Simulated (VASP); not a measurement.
# Re3C in VASP: relaxation of the atoms with LDA

Aim: the relaxation of the atoms of Re3C with LDA.

Program: VASP 6.6.1. These are calculated values, not measurements. Logs are shortened: lines on timing, memory, paths and dates and some standing lists are left out, and cuts for length are marked.

## Step 1: The cell of the first run

The cell holds a slab with vacuum, 4 atoms: a = 2.730 Å, b = 2.730 Å, c = 19.169 Å, α = 90.00°, β = 90.00°, γ = 90.00°.

## Step 2: Relaxation of the atoms, LDA

Input file INCAR:

```
ALGO     = Normal         # electronic algorithm
DIPOL    = 0.5 0.5 0.350
EDIFF    = 1E-7           # SCF threshold, eV
EDIFFG   = -0.025         # ionic threshold
ENCUT    = 520            # plane-wave cutoff, eV
GGA      = CA             # functional
GGA_COMPAT= False        
IBRION   = 2              # ionic algorithm
IDIPOL   = 3            
ISIF     = 2              # what is computed and relaxed
ISMEAR   = 0              # smearing method
LASPH    = True           # aspherical terms in the spheres
LCHARG   = False          # write CHGCAR
LDIPOL   = True         
LREAL    = False          # projectors in reciprocal space
LWAVE    = False          # write WAVECAR
NELM     = 120            # most SCF steps
NELMDL   = -8           
NELMIN   = 4            
NSW      = 36             # ionic steps
PREC     = Accurate       # precision mode
SIGMA    = 0.1            # smearing width, eV
```

Input file KPOINTS:

```
k-points
0
Gamma
  10 10 1
```

Input file POSCAR:

```
Re3C
1.0
    2.7298127531      0.0000000000      0.0000000000
    0.0000000000      2.7298127531      0.0000000000
    0.0000000000      0.0000000000     19.1691617250
Re C
3 1
Selective dynamics
Direct
    0.5000000000      0.5000000000      0.2086684883  F F F
    0.0000000000      0.0000000000      0.3043751591  F F F
    0.5000000000      0.5000000000      0.4000780960  F F F
    0.6666666667      0.6666666667      0.4886028797  F F T
```

Potentials or basis: VASP PAW LDA potentials, release 64 (Re, C).

Started as:

```
> cat potpaw_LDA.64/Re/POTCAR potpaw_LDA.64/C/POTCAR > POTCAR
> mpirun -np 1 vasp_std > vasp.out
```

OUTCAR:

```text
EDIFF = 1E-7
   EDIFFG = -0.025
   ENCUT = 520
   GGA = CA
   IBRION = 2
   ISIF = 2
   ISMEAR = 0
   LASPH = True
   LREAL = False
   NELM = 120
   NELMDL = -8
   NELMIN = 4
   NSW = 36
   PREC = Accurate

 ion  position               nearest neighbor table
   1  0.500  0.500  0.209-   2 2.66   2 2.66   2 2.66   2 2.66
   2  0.000  0.000  0.304-   3 2.66   3 2.66   3 2.66   3 2.66   1 2.66   1 2.66   1 2.66   1 2.66

   3  0.500  0.500  0.400-   4 1.81   2 2.66   2 2.66   2 2.66   2 2.66
   4  0.667  0.667  0.489-   3 1.81

  LATTYP: Found a simple tetragonal cell.
 ALAT       =     2.7298127531
 C/A-ratio  =     7.0221526012

  Lattice vectors:

 A1 = (   2.7298127531,   0.0000000000,   0.0000000000)
 A2 = (   0.0000000000,   2.7298127531,   0.0000000000)
 A3 = (   0.0000000000,   0.0000000000,  19.1691617250)

Analysis of symmetry for initial positions (statically):
=====================================================================
 Subroutine PRICEL returns:
 Original cell was already a primitive cell.

 Routine SETGRP: Setting up the symmetry group for a
 simple tetragonal supercell.

 Subroutine GETGRP returns: Found  2 space group operations
 (whereof  2 operations were pure point group operations)
 out of a pool of 16 trial point group operations.

The static configuration has the point symmetry C_1h.

Analysis of symmetry for dynamics (positions and initial velocities):
=====================================================================
 Subroutine PRICEL returns:
 Original cell was already a primitive cell.

 Routine SETGRP: Setting up the symmetry group for a
 simple tetragonal supercell.

 Subroutine GETGRP returns: Found  2 space group operations
 (whereof  2 operations were pure point group operations)
 out of a pool of 16 trial point group operations.

The dynamic configuration has the point symmetry C_1h.

Analysis of constrained symmetry for selective dynamics:
=====================================================================
 Subroutine PRICEL returns:
 Original cell was already a primitive cell.

 Routine SETGRP: Setting up the symmetry group for a
 simple tetragonal supercell.

 Subroutine GETGRP returns: Found  2 space group operations
 (whereof  2 operations were pure point group operations)
 out of a pool of 16 trial point group operations.

The constrained configuration has the point symmetry C_1h.

 Subroutine INISYM returns: Found  2 space group operations
 (whereof  2 operations are pure point group operations),
 and found     1 'primitive' translations

----------------------------------------------------------------------------------------

                                     Primitive cell

  volume of cell :     142.8462

  direct lattice vectors                    reciprocal lattice vectors
     2.729812753  0.000000000  0.000000000     0.366325492  0.000000000  0.000000000
     0.000000000  2.729812753  0.000000000     0.000000000  0.366325492  0.000000000
     0.000000000  0.000000000 19.169161725     0.000000000  0.000000000  0.052167122

  length of vectors
     2.729812753  2.729812753 19.169161725     0.366325492  0.366325492  0.052167122

  position of ions in fractional coordinates (direct lattice)
     0.500000000  0.500000000  0.208668488
     0.000000000  0.000000000  0.304375159
     0.500000000  0.500000000  0.400078096
     0.666666667  0.666666667  0.488602880

  ion indices of the primitive-cell ions
   primitive index   ion index
                 1           1
                 2           2
                 3           3
                 4           4

----------------------------------------------------------------------------------------

 KPOINTS: k-points

Automatic generation of k-mesh.
 Grid dimensions read from file:
 generate k-points for:   10   10    1

 Generating k-lattice:

  Cartesian coordinates                     Fractional coordinates (reciprocal lattice)
     0.036632549  0.000000000  0.000000000     0.100000000  0.000000000  0.000000000
     0.000000000  0.036632549  0.000000000     0.000000000  0.100000000  0.000000000
[... 50 lines left out ...]
   ISTART =      0    job   : 0-new  1-cont  2-samecut
   ICHARG =      2    charge: 1-file 2-atom 10-const
   ISPIN  =      1    spin polarized calculation?
   LNONCOLLINEAR =      F non collinear calculations
   LSORBIT =      F    spin-orbit coupling
   LASPH  =      T    aspherical Exc in radial PAW
   ENCUT  =  520.0 eV  38.22 Ry    6.18 a.u.   5.08  5.08 35.64*2*pi/ulx,y,z
   NELM   =    120;   NELMIN=  4; NELMDL= -8     # of ELM steps
   EDIFF  = 0.1E-06   stopping-criterion for ELM
   LREAL  =      F    real-space projection
   EDIFFG = -.3E-01   stopping-criterion for IOM
   NSW    =     36    number of steps for IOM
   IBRION =      2    ionic relax: 0-MD 1-quasi-New 2-CG
   NFREE  =      1    steps in history (QN), initial steepest desc. (CG)
   ISIF   =      2    stress and relaxation
   ISYM   =      2    0-nonsym 1-usesym 2-fastsym
   POTIM  = 0.5000    time-step for ionic-motion
   TEBEG  =    0.0;   TEEND  =   0.0 temperature during run
   PSTRESS=    0.0 pullay stress
   NELECT =      25.0000    total number of electrons
   NUPDOWN=      -1.0000    fix difference up-down
   EMIN   =  10.00;   EMAX   =-10.00  energy-range for DOS
   EFERMI =   0.00;   METHOD = LEGACY
   ISMEAR =     0;   SIGMA  =   0.10  broadening in eV -4-tet -1-fermi 0-gaus
   EFERMI_NEDOS =   21; number of points for ismear=-14 and -15
   IALGO  =     38    algorithm
   IMIX   =      4    mixing-type and parameters
     AMIX     =   0.40;   BMIX     =  1.00
     AMIX_MAG =   1.60;   BMIX_MAG =  1.00
  volume/ion in A,a.u.               =      35.71       240.99
  Fermi-wavevector in a.u.,A,eV,Ry     =   0.915725  1.730470 11.409204  0.838553
  Thomas-Fermi vector in A             =   2.040500
   LORBIT       =      0    0 simple, 1 ext, 2 COOP (PROOUT), +10 PAW based schemes
   GGA     = CA    functional components
   LHFCALC =     F    Hartree Fock is set to
   AEXX    =    0.0000 exact exchange contribution
   IVDW    =     0    specifies the selected vdW correction
   LEPSILON=     F    determine dielectric tensor
   LRPA    =     F    only Hartree local field effects (RPA)
 conjugate gradient relaxation of ions
 non-spin polarized calculation
 Gauss-broadening in eV      SIGMA  =   0.10
  energy-cutoff  :      520.00
  volume of cell :      142.85
 maximum number of plane-waves:      3894
   NGX = 11   NGY = 11   NGZ = 71

 dipolmoment           0.000000      0.000000     -0.649867 electrons x Angstroem

--------------------------------------- Ionic step        1  -------------------------------------------

 number of electron      25.0000001 magnetization

 Free energy of the ion-electron system (eV)
  ---------------------------------------------------
  ext. energy  EPLUGINS =         0.00000000
  ---------------------------------------------------
  free energy    TOTEN  =       -44.73546435 eV

  energy without entropy =      -44.71667332  energy(sigma->0) =      -44.72606884

------------------------ aborting loop because EDIFF is reached ----------------------------------------

  FORCE on cell =-STRESS in cart. coord.  units (eV):
  Direction    XX          YY          ZZ          XY          YZ          ZX
  --------------------------------------------------------------------------------------
  -------------------------------------------------------------------------------------
  Total       -0.3880040     -0.3880040      1.4930586      0.9259221      1.4888369      1.4888368
  in kB       -4.3518908     -4.3518908     16.7462901     10.3852317     16.6989390     16.6989377
  external PRESSURE =       2.6808362 kB  Pullay stress =       0.0000000 kB

 VOLUME and BASIS-vectors are now :
 -----------------------------------------------------------------------------
  energy-cutoff  :      520.00
  volume of cell :      142.85
      direct lattice vectors                 reciprocal lattice vectors
     2.729812753  0.000000000  0.000000000     0.366325492  0.000000000  0.000000000
     0.000000000  2.729812753  0.000000000     0.000000000  0.366325492  0.000000000
     0.000000000  0.000000000 19.169161725     0.000000000  0.000000000  0.052167122

 POSITION                                       TOTAL-FORCE (eV/Angst)
 -----------------------------------------------------------------------------------
      1.36491      1.36491      4.00000         0.155678      0.155678      0.200996
      0.00000      0.00000      5.83462        -0.475959     -0.475959     -0.988357
      1.36491      1.36491      7.66916        -0.378849     -0.378849      0.522446
      1.81988      1.81988      9.36611         0.699129      0.699129      0.264915
 -----------------------------------------------------------------------------------
    total drift:                                0.000248      0.000248      0.000479

  FREE ENERGIE OF THE ION-ELECTRON SYSTEM (eV)
  ---------------------------------------------------
  free  energy   TOTEN  =       -44.7354643540 eV

  energy  without entropy=      -44.7166733218  energy(sigma->0) =      -44.72606884

--------------------------------------- Ionic step        2  -------------------------------------------

 number of electron      25.0000001 magnetization

 dipolmoment           0.000000      0.000000      0.096295 electrons x Angstroem

 Free energy of the ion-electron system (eV)
  ---------------------------------------------------
  ext. energy  EPLUGINS =         0.00000000
  ---------------------------------------------------
  free energy    TOTEN  =       -44.73698194 eV

  energy without entropy =      -44.71813643  energy(sigma->0) =      -44.72755918

 E-fermi :  -1.1409     XC(G=0):  -5.9864

 val. band max:       -1.1506466814   @ k =   0.3000   0.3000   0.0000
 cond. band min:      -1.1054122796   @ k =   0.5000   0.3000   0.0000
 fundamental gap:      0.0452344019
 Fermi energy:        -1.1409240812

 k-point     1 :       0.0000    0.0000    0.0000
  band No.  band energies     occupation
      1     -12.2419      2.00000
      2      -9.8877      2.00000
      3      -7.9553      2.00000
      4      -7.4996      2.00000
      5      -7.2108      2.00000
      6      -5.5037      2.00000
[... 433 lines left out ...]
      3      -6.1896      2.00000
      4      -5.8837      2.00000
      5      -5.7790      2.00000
      6      -4.7746      2.00000
[... 8 lines left out ...]
     15      -0.1231      0.00000
     16       0.4236      0.00000

 [... further k-points ...]

------------------------ aborting loop because EDIFF is reached ----------------------------------------

 vacuum level on the upper side and lower side of the slab       (xc-potential included)         1.128        -1.153

  FORCE on cell =-STRESS in cart. coord.  units (eV):
  Direction    XX          YY          ZZ          XY          YZ          ZX
  --------------------------------------------------------------------------------------
  -------------------------------------------------------------------------------------
  Total       -0.5539226     -0.5539226      0.9806297      0.8744008      1.3618961      1.3618960
  in kB       -6.2128494     -6.2128494     10.9988372      9.8073644     15.2751583     15.2751574
  external PRESSURE =      -0.4756206 kB  Pullay stress =       0.0000000 kB

 VOLUME and BASIS-vectors are now :
 -----------------------------------------------------------------------------
  energy-cutoff  :      520.00
  volume of cell :      142.85
      direct lattice vectors                 reciprocal lattice vectors
     2.729812753  0.000000000  0.000000000     0.366325492  0.000000000  0.000000000
     0.000000000  2.729812753  0.000000000     0.000000000  0.366325492  0.000000000
     0.000000000  0.000000000 19.169161725     0.000000000  0.000000000  0.052167122

 POSITION                                       TOTAL-FORCE (eV/Angst)
 -----------------------------------------------------------------------------------
      1.36491      1.36491      4.00000         0.153220      0.153220      0.192699
      0.00000      0.00000      5.83462        -0.471995     -0.471995     -0.959858
      1.36491      1.36491      7.66916        -0.299717     -0.299717      0.791959
      1.81988      1.81988      9.37889         0.618491      0.618491     -0.024800
 -----------------------------------------------------------------------------------
    total drift:                                0.000175      0.000175      0.000112

  FREE ENERGIE OF THE ION-ELECTRON SYSTEM (eV)
  ---------------------------------------------------
  free  energy   TOTEN  =       -44.7369819412 eV

  energy  without entropy=      -44.7181364255  energy(sigma->0) =      -44.72755918

 reached required accuracy - stopping structural energy minimisation

 vacuum level on the upper side and lower side of the slab         6.281         3.935
```

Wall time 4.4 min (1 thread of Intel Xeon Platinum 8375C at 2.90GHz (Ice Lake), shared host); peak memory 0.24 GiB.

Results:

- Free energy: -44.7370 eV
- Energy gained by relaxing: 0.4 meV/atom
- Ionic steps: 2
- Band gap on the k mesh: zero (an odd number of electrons rules out a gap without spin polarisation)

The path:
| step | energy change (eV) | largest force on free atoms (eV/Å) | pressure (GPa) |
| --- | --- | --- | --- |
| 1 | 0.0000 | 0.2649 | 0.27 |
| 2 | -0.0015 | 0.0248 | -0.05 |

Final structure:
```xyz
4
Lattice="2.7298 0.0000 0.0000 0.0000 2.7298 0.0000 0.0000 0.0000 19.1692" Properties=species:S:1:pos:R:3 pbc="T T T"
Re    1.3649    1.3649    4.0000
Re    0.0000    0.0000    5.8346
Re    1.3649    1.3649    7.6692
C     1.8199    1.8199    9.3789
```

Caveat: spin-orbit coupling is left out, which moves the levels of the heavy elements.

The gap in the log of VASP goes by the Fermi energy; the results here count the filled bands.